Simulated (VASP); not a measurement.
The system is ZnTe3P2Pt.

```
Zn Te P Pt
1.0
     5.08685    0.00000    0.00000
     0.00000    5.08685    0.00000
     0.00000    0.00000    6.42590
Zn Te P Pt
1 3 2 1
Direct
  0.00000 0.00000 0.50000
  0.00000 0.50000 0.00000
  0.50000 0.00000 0.00000
  0.00000 0.00000 0.00000
  0.00000 0.50000 0.50000
  0.50000 0.00000 0.50000
  0.50000 0.50000 0.00000
```

The cell was generated, and may not be a known phase.

```yaml
Program: VASP 6.6.1
Task: relaxation of cell and atoms
Functional: PBE
Potentials_or_basis: VASP PAW PBE potentials, release 64 (Zn, Te, P, Pt)
Cutoff: 600 eV
k_mesh: 3 × 3 × 3
Occupations: gaussian, width 0.2 eV
Spin: no spin polarisation
```

At the start: pressure 15.9 GPa; volume 23.75 Å³/atom.

Question: How do energy, volume and symmetry change on relaxing?

Answer: Over 12 steps the energy falls by 393.1 meV/atom and the volume is 24.98 Å³/atom (+5.1 %); space group P4/mmm (No. 123, to 0.1 Å) before and after.

Step by step:
```
step  energy change (eV)  largest force (eV/Å)  pressure (GPa)  volume (Å³)
   1              0.0000                0.0000           15.87       166.28
   2             -0.9360                0.0000           -8.50       226.63
   3             -2.0191                0.0000           -2.66       195.16
   4             -2.0198                0.0000           -2.45       194.57
   5             -2.3705                0.0000           -1.94       186.33
   6             -2.2655                0.0000            7.29       160.98
   7             -2.6503                0.0000           -0.65       178.36
   8             -2.6963                0.0000            2.64       168.65
   9             -2.7327                0.0000            0.89       173.00
  10             -2.7341                0.0000            1.12       172.33
  11             -2.7485                0.0000           -0.26       175.89
  12             -2.7515                0.0000            0.09       174.83
```

Final structure:
```yaml
crystal:
  lattice:
    - [5.64401, 0.00000, 0.00000]
    - [0.00000, 5.64401, 0.00000]
    - [0.00000, 0.00000, 5.48819]
  atoms:
    - { symbol: Zn, position: [0.00000, 0.00000, 0.50000] }
    - { symbol: Te, position: [0.00000, 0.50000, 0.00000] }
    - { symbol: Te, position: [0.50000, 0.00000, 0.00000] }
    - { symbol: Te, position: [0.00000, 0.00000, 0.00000] }
    - { symbol: P, position: [0.00000, 0.50000, 0.50000] }
    - { symbol: P, position: [0.50000, 0.00000, 0.50000] }
    - { symbol: Pt, position: [0.50000, 0.50000, 0.00000] }
```

Caveat: the k points lie up to 0.38 Å⁻¹ apart in the final cell, too coarse for converged energies and pressures of a metal.

The PBE cell relaxation behind this (7 atoms in its input) took 7.3 min (wall time) on one MPI rank of Intel Xeon Platinum 8259CL (Skylake/Cascade Lake). Launch command: `mpirun -np 1 vasp_std > vasp.out`. The host was shared, so the time is rough.
